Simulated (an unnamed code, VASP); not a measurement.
Sc4Ta: VASP beside the unnamed code

Contents of INCAR:

```
ALGO     = Normal         # electronic algorithm
EDIFF    = 1E-7           # SCF threshold, eV
EDIFFG   = -0.04          # ionic threshold
ENCUT    = 600            # plane-wave cutoff, eV
GGA      = PE             # functional
IBRION   = 2              # ionic algorithm
ISIF     = 3              # what is computed and relaxed
ISMEAR   = 0              # smearing method
LASPH    = True           # aspherical terms in the spheres
LCHARG   = False          # write CHGCAR
LREAL    = False          # projectors in reciprocal space
LWAVE    = False          # write WAVECAR
NELM     = 100            # most SCF steps
NSW      = 90             # ionic steps
PREC     = Accurate       # precision mode
SIGMA    = 0.1            # smearing width, eV
```

Contents of KPOINTS:

```
k-points
0
Gamma
  4 4 4
```

The input POSCAR:

```
Sc4Ta
1.0
    4.6240033000      0.0000000000      0.0000000000
    0.0000000000      4.6240033000      0.0000000000
    0.0000000000      0.0000000000      4.6240033000
Sc Ta
4 1
Direct
    0.2500000000      0.2500000000      0.2500000000
    0.7500000000      0.7500000000      0.2500000000
    0.2500000000      0.7500000000      0.7500000000
    0.7500000000      0.2500000000      0.7500000000
    0.0000000000      0.0000000000      0.0000000000
```

Input for the unnamed code:

```yaml
crystal:
  lattice:
    - [4.6240033, 0.0, 0.0]
    - [0.0, 4.6240033, 0.0]
    - [0.0, 0.0, 4.6240033]
  atoms:
    - { symbol: Sc, position: [0.25, 0.25, 0.25] }
    - { symbol: Sc, position: [0.75, 0.75, 0.25] }
    - { symbol: Sc, position: [0.25, 0.75, 0.75] }
    - { symbol: Sc, position: [0.75, 0.25, 0.75] }
    - { symbol: Ta, position: [0.0, 0.0, 0.0] }
basis:
  ecutwfc: 420
kpoints:
  mp_grid: { grid: [4, 4, 4] }
hamiltonian:
  xc: pbe
scf:
  occupations: { method: gaussian, width: 0.1 }
  lower_state_search: "off"
output:
  forces: true
  stress: true
  eigenvalues: true
relax:
  adjacent_minimum: "off"
  f_tol: 0.04
  max_steps: 70
  cell: { stress_tol: 0.4 }
```

Change from the starting cell: species swapped into the SnI4 type (P-43m, No. 215).

Alike in both runs: task relaxation of cell and atoms; functional PBE; k mesh 4 × 4 × 4; occupations gaussian, width 0.1 eV; no spin polarisation.

```csv
,VASP,unnamed code
version,VASP 6.6.1,unnamed code
potentials or method,"VASP PAW PBE potentials, release 64 (Sc_sv, Ta_pv), cutoff 600 eV","scalar-relativistic, plane waves, PAW"
valence electrons in the cell,55,57
```

|  | VASP | unnamed code | unnamed code less VASP |
| --- | --- | --- | --- |
| gap on the k mesh at the Fermi level, each at its own relaxed structure (eV) | none | none | - |
| relaxed volume (Å³/atom) | 25.31 | 25.20 | -0.114 |
| relaxed cell length with the largest relative difference (Å) | 5.021 | 5.013 | -0.0076 |

A gap of «none» marks a metal or a gap that the smearing closes. VASP's potentials hold 55 valence electrons a cell and the unnamed code's 57, so a difference there can come from the potentials and not from the codes.

Spin-orbit coupling is off throughout. Noted on VASP's run: the volume moved by over 15 %.

Run times:

- unnamed code: 19 s of wall time on 1 thread of an Arm Neoverse V2, started by `dft run input.yaml --threads 1 --pin off --max-ram 2560MiB --backend cpu --events-out ev --progress --plain --runs-dir out`.

Each time is that of a single run on a host shared with other jobs, which can slow it. The unnamed code's time covers its whole relaxation, of 6 steps. The unnamed code was a development build. These times show the scale of the cost.
